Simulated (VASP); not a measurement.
# BN in VASP: notebook

Runs on BN. Level: r2SCAN. Tasks: single point.

All numbers are computed with VASP 6.6.1; they aren't measurements. Logs are shortened: lines on timing, memory, paths and dates and some standing lists are left out, and cuts for length are marked.

## (1) The cell of the first run

The cell holds a slab with vacuum, 2 atoms: a = 2.505 Å, b = 2.505 Å, c = 28.000 Å, α = 90.00°, β = 90.00°, γ = 120.00°.

## (2) Single point, r2SCAN

POSCAR

```
BN
1.0
    2.5050000000      0.0000000000      0.0000000000
   -1.2525000000      2.1693936365      0.0000000000
    0.0000000000      0.0000000000     28.0000000000
B N
1 1
Direct
    0.3333333333      0.6666666667      0.5101964286
    0.6666666667      0.3333333333      0.4898035714
```

INCAR.step1

```
  PREC = Accurate
  ENCUT = 580
  ISMEAR = 0
  SIGMA = 0.02
  LREAL = F
  LASPH = T
  NELM = 120
  LDIPOL = T
  IDIPOL = 3
  DIPOL = 0.5 0.5 0.500
  NBANDS = 11
  GGA = PE
  ALGO = Normal
  EDIFF = 1E-5
  LWAVE = T
  LCHARG = F
  GGA_COMPAT = F
  NELMDL = -8
```

INCAR.step2

```
  PREC = Accurate
  ENCUT = 580
  EDIFF = 1E-6
  ISMEAR = 0
  SIGMA = 0.02
  LREAL = F
  LASPH = T
  NELM = 120
  ALGO = Normal
  ISIF = 2
  LWAVE = F
  LCHARG = T
  LDIPOL = T
  IDIPOL = 3
  DIPOL = 0.5 0.5 0.500
  METAGGA = R2SCAN
  LMIXTAU = T
  LELF = T
  LVHAR = T
  LVACPOTAV = T
  NBANDS = 11
  ISTART = 1
  GGA_COMPAT = F
```

KPOINTS

```
regular mesh
0
Gamma
  12 12 1
```

Potentials or basis: VASP PAW PBE potentials, release 64 (B, N).

Command:

```bash
$ cat potpaw_PBE.64/B/POTCAR potpaw_PBE.64/N/POTCAR > POTCAR
$ cp INCAR.step1 INCAR
$ mpirun -np 1 vasp_std > vasp.out
$ cp INCAR.step2 INCAR
$ mpirun -np 1 vasp_std > vasp.out
```

OUTCAR:

```text
PREC = Accurate
   ENCUT = 580
   EDIFF = 1E-6
   ISMEAR = 0
   LREAL = F
   LASPH = T
   NELM = 120
   ISIF = 2
   METAGGA = R2SCAN
   ISTART = 1

 ion  position               nearest neighbor table
   1  0.333  0.667  0.510-   2 1.55   2 1.55   2 1.55
   2  0.667  0.333  0.490-   1 1.55   1 1.55   1 1.55

  LATTYP: Found a hexagonal cell.
 ALAT       =     2.5050000000
 C/A-ratio  =    11.1776447106

  Lattice vectors:

 A1 = (   2.5050000000,   0.0000000000,   0.0000000000)
 A2 = (  -1.2525000000,   2.1693936365,   0.0000000000)
 A3 = (   0.0000000000,   0.0000000000,  28.0000000000)

Analysis of symmetry for initial positions (statically):
=====================================================================
 Subroutine PRICEL returns:
 Original cell was already a primitive cell.

 Routine SETGRP: Setting up the symmetry group for a
 hexagonal supercell.

 Subroutine GETGRP returns: Found  6 space group operations
 (whereof  6 operations were pure point group operations)
 out of a pool of 24 trial point group operations.

The static configuration has the point symmetry C_3v.

Analysis of symmetry for dynamics (positions and initial velocities):
=====================================================================
 Subroutine PRICEL returns:
 Original cell was already a primitive cell.

 Routine SETGRP: Setting up the symmetry group for a
 hexagonal supercell.

 Subroutine GETGRP returns: Found  6 space group operations
 (whereof  6 operations were pure point group operations)
 out of a pool of 24 trial point group operations.

The dynamic configuration has the point symmetry C_3v.

 Subroutine INISYM returns: Found  6 space group operations
 (whereof  6 operations are pure point group operations),
 and found     1 'primitive' translations

----------------------------------------------------------------------------------------

                                     Primitive cell

  volume of cell :     152.1613

  direct lattice vectors                    reciprocal lattice vectors
     2.505000000  0.000000000  0.000000000     0.399201597  0.230479149  0.000000000
    -1.252500000  2.169393637  0.000000000     0.000000000  0.460958299  0.000000000
     0.000000000  0.000000000 28.000000000     0.000000000  0.000000000  0.035714286

  length of vectors
     2.505000000  2.505000000 28.000000000     0.460958299  0.460958299  0.035714286

  position of ions in fractional coordinates (direct lattice)
     0.333333333  0.666666667  0.510196429
     0.666666667  0.333333333  0.489803571

  ion indices of the primitive-cell ions
   primitive index   ion index
                 1           1
                 2           2

----------------------------------------------------------------------------------------

 KPOINTS: regular mesh

Automatic generation of k-mesh.
 Grid dimensions read from file:
 generate k-points for:   12   12    1

 Generating k-lattice:

  Cartesian coordinates                     Fractional coordinates (reciprocal lattice)
     0.033266800  0.019206596  0.000000000     0.083333333  0.000000000  0.000000000
     0.000000000  0.038413192  0.000000000     0.000000000  0.083333333  0.000000000
     0.000000000  0.000000000  0.035714286     0.000000000  0.000000000  1.000000000

  Length of vectors
     0.038413192  0.038413192  0.035714286

  Shift w.r.t. Gamma in fractional coordinates (k-lattice)
     0.000000000  0.000000000  0.000000000

 Subroutine IBZKPT returns following result:
 ===========================================

 Found     19 irreducible k-points:

 Following reciprocal coordinates:
            Coordinates               Weight
  0.000000  0.000000  0.000000      1.000000
  0.083333  0.000000  0.000000      6.000000
  0.166667 -0.000000  0.000000      6.000000
  0.250000 -0.000000  0.000000      6.000000
  0.333333 -0.000000  0.000000      6.000000
  0.416667 -0.000000  0.000000      6.000000
[... 11 lines left out ...]
  0.333333  0.250000  0.000000     12.000000
  0.333333  0.333333  0.000000      2.000000
   k-points           NKPTS =     19   k-points in BZ     NKDIM =     19   number of bands    NBANDS=     11
   number of dos      NEDOS =    301   number of ions     NIONS =      2
   total plane-waves  NPLWV =  89600
   dimension x,y,z NGX =    20 NGY =   20 NGZ =  224
   dimension x,y,z NGXF=    40 NGYF=   40 NGZF=  448
   ions per type =               1   1
   NGX,Y,Z   is equivalent  to a cutoff of  13.27, 13.27, 13.30 a.u.
   NGXF,Y,Z  is equivalent  to a cutoff of  26.55, 26.55, 26.60 a.u.
 SYSTEM =  unknown system
   PREC   = accura    normal or accurate (medium, high low for compatibility)
   ISTART =      1    job   : 0-new  1-cont  2-samecut
   ICHARG =      0    charge: 1-file 2-atom 10-const
   ISPIN  =      1    spin polarized calculation?
   LNONCOLLINEAR =      F non collinear calculations
   LSORBIT =      F    spin-orbit coupling
   LASPH  =      T    aspherical Exc in radial PAW
   ENCUT  =  580.0 eV  42.63 Ry    6.53 a.u.   4.92  4.92 54.98*2*pi/ulx,y,z
   NELM   =    120;   NELMIN=  2; NELMDL=  0     # of ELM steps
   EDIFF  = 0.1E-05   stopping-criterion for ELM
   LREAL  =      F    real-space projection
   EDIFFG = 0.1E-04   stopping-criterion for IOM
   NSW    =      0    number of steps for IOM
   IBRION =     -1    ionic relax: 0-MD 1-quasi-New 2-CG
   NFREE  =      0    steps in history (QN), initial steepest desc. (CG)
   ISIF   =      2    stress and relaxation
   ISYM   =      2    0-nonsym 1-usesym 2-fastsym
   POTIM  = 0.5000    time-step for ionic-motion
   TEBEG  =    0.0;   TEEND  =   0.0 temperature during run
   PSTRESS=    0.0 pullay stress
   NELECT =       8.0000    total number of electrons
   NUPDOWN=      -1.0000    fix difference up-down
   EMIN   =  10.00;   EMAX   =-10.00  energy-range for DOS
   EFERMI =   0.00;   METHOD = LEGACY
   ISMEAR =     0;   SIGMA  =   0.02  broadening in eV -4-tet -1-fermi 0-gaus
   EFERMI_NEDOS =   21; number of points for ismear=-14 and -15
   IALGO  =     38    algorithm
   IMIX   =      4    mixing-type and parameters
     AMIX     =   0.40;   BMIX     =  1.00
     AMIX_MAG =   1.60;   BMIX_MAG =  1.00
  volume/ion in A,a.u.               =      76.08       513.42
  Fermi-wavevector in a.u.,A,eV,Ry     =   0.613296  1.158961  5.117586  0.376132
  Thomas-Fermi vector in A             =   1.669894
   LORBIT       =      0    0 simple, 1 ext, 2 COOP (PROOUT), +10 PAW based schemes
   METAGGA = R2SCAN    functional components
   LHFCALC =     F    Hartree Fock is set to
   AEXX    =    0.0000 exact exchange contribution
   IVDW    =     0    specifies the selected vdW correction
   LEPSILON=     F    determine dielectric tensor
   LRPA    =     F    only Hartree local field effects (RPA)
 non-spin polarized calculation
 Gauss-broadening in eV      SIGMA  =   0.02
  energy-cutoff  :      580.00
  volume of cell :      152.16
 maximum number of plane-waves:      4923
 NGX is ok and might be reduce to    20
   NGX =  9   NGY =  9   NGZ =109

 number of electron       8.0000000 magnetization

 dipolmoment           0.000000      0.000000     -0.103255 electrons x Angstroem

 Free energy of the ion-electron system (eV)
  ---------------------------------------------------
  ext. energy  EPLUGINS =         0.00000000
  ---------------------------------------------------
  free energy    TOTEN  =       -16.75284461 eV

  energy without entropy =      -16.75284461  energy(sigma->0) =      -16.75284461

 E-fermi :  -4.2347     XC(G=0):  -1.5875

 val. band max:       -4.3984222312   @ k =   0.0000   0.0000   0.0000
 cond. band min:      -2.7287023254   @ k =   0.0000   0.0000   0.0000
 fundamental gap:      1.6697199058
 Fermi energy:        -4.2346590547

 k-point     1 :       0.0000    0.0000    0.0000
  band No.  band energies     occupation
      1     -22.9831      2.00000
      2     -10.4982      2.00000
      3      -4.3984      2.00000
      4      -4.3984      2.00000
      5      -2.7287      0.00000
      6      -0.5781      0.00000
      7      -0.0126      0.00000
      8       0.9123      0.00000
      9       2.1235      0.00000
     10       2.8531      0.00000
     11       3.1230      0.00000

 k-point     2 :       0.0833    0.0000    0.0000
  band No.  band energies     occupation
      1     -22.8334      2.00000
      2     -10.3198      2.00000
      3      -5.0978      2.00000
      4      -4.6598      2.00000
      5      -2.5514      0.00000
      6      -0.3594      0.00000
      7       0.2021      0.00000
      8       1.1252      0.00000
      9       2.3390      0.00000
     10       3.0672      0.00000
     11       3.3427      0.00000

 k-point     3 :       0.1667   -0.0000    0.0000
  band No.  band energies     occupation
      1     -22.3926      2.00000
      2      -9.7960      2.00000
      3      -6.7774      2.00000
      4      -5.2964      2.00000
      5      -2.1207      0.00000
      6       0.2934      0.00000
      7       0.8404      0.00000
      8       1.7572      0.00000
      9       2.9791      0.00000
     10       3.7016      0.00000
     11       4.0009      0.00000
[... 197 lines left out ...]
 k-point    18 :       0.3333    0.2500    0.0000
  band No.  band energies     occupation
      1     -19.0915      2.00000
      2     -12.1594      2.00000
      3     -10.3151      2.00000
      4      -5.6739      2.00000
      5      -1.3953      0.00000
      6       4.4988      0.00000
      7       7.0451      0.00000
      8       7.7279      0.00000
      9       8.3199      0.00000
     10       9.0990      0.00000
     11       9.9377      0.00000

 k-point    19 :       0.3333    0.3333    0.0000
  band No.  band energies     occupation
      1     -18.8784      2.00000
      2     -11.5897      2.00000
      3     -11.4316      2.00000
      4      -5.4079      2.00000
      5      -1.3679      0.00000
      6       4.2039      0.00000
      7       7.6665      0.00000
      8       9.8068      0.00000
      9       9.8090      0.00000
     10      10.0806      0.00000
     11      10.3302      0.00000

------------------------ aborting loop because EDIFF is reached ----------------------------------------

  FORCE on cell =-STRESS in cart. coord.  units (eV):
  Direction    XX          YY          ZZ          XY          YZ          ZX
  --------------------------------------------------------------------------------------
  -------------------------------------------------------------------------------------
  Total       -0.1157696     -0.1157696     -4.9857794      0.0000000     -0.0000000      0.0000000
  in kB       -1.2189926     -1.2189926    -52.4976085      0.0000000     -0.0000000      0.0000000
  external PRESSURE =     -18.3118645 kB  Pullay stress =       0.0000000 kB

 VOLUME and BASIS-vectors are now :
 -----------------------------------------------------------------------------
  energy-cutoff  :      580.00
  volume of cell :      152.16
      direct lattice vectors                 reciprocal lattice vectors
     2.505000000  0.000000000  0.000000000     0.399201597  0.230479149  0.000000000
    -1.252500000  2.169393637  0.000000000     0.000000000  0.460958299  0.000000000
     0.000000000  0.000000000 28.000000000     0.000000000  0.000000000  0.035714286

 POSITION                                       TOTAL-FORCE (eV/Angst)
 -----------------------------------------------------------------------------------
     -0.00000      1.44626     14.28550         0.000000      0.000000     -8.713346
      1.25250      0.72313     13.71450        -0.000000      0.000000      8.713346
 -----------------------------------------------------------------------------------
    total drift:                               -0.000000     -0.000000     -0.000046

  FREE ENERGIE OF THE ION-ELECTRON SYSTEM (eV)
  ---------------------------------------------------
  free  energy   TOTEN  =       -16.7528446140 eV

  energy  without entropy=      -16.7528446140  energy(sigma->0) =      -16.75284461

 vacuum level on the upper side and lower side of the slab        -0.743         2.693
```

Wall time 2.1 min (1 thread of AMD EPYC 9R45 (Zen 5), shared host); peak memory 0.29 GiB.

Results:

```yaml
Free_energy: -16.7528 eV
Largest_force: 8.713 eV/Å
Band_gap_on_the_k_mesh: 1.67 eV, direct
```

Forces in eV/Å, atoms in the order of the input:
```
B    0.000  0.000 -8.713
N    0.000  0.000  8.713
```

Levels at points of the mesh, in eV from the valence-band top:
| k point | band 2 | band 3 | band 4 | band 5 | band 6 | band 7 |
| --- | --- | --- | --- | --- | --- | --- |
| (0.00, 0.00, 0.00) | -6.10 | 0.00 | 0.00 | 1.67 | 3.82 | 4.39 |
| (0.50, 0.00, 0.00) | -8.81 | -2.83 | -1.74 | 2.47 | 8.28 | 11.23 |

Caveat: the PAW data sets were made with another functional, which shifts forces and pressure a little.

[end of part 1 of 2]
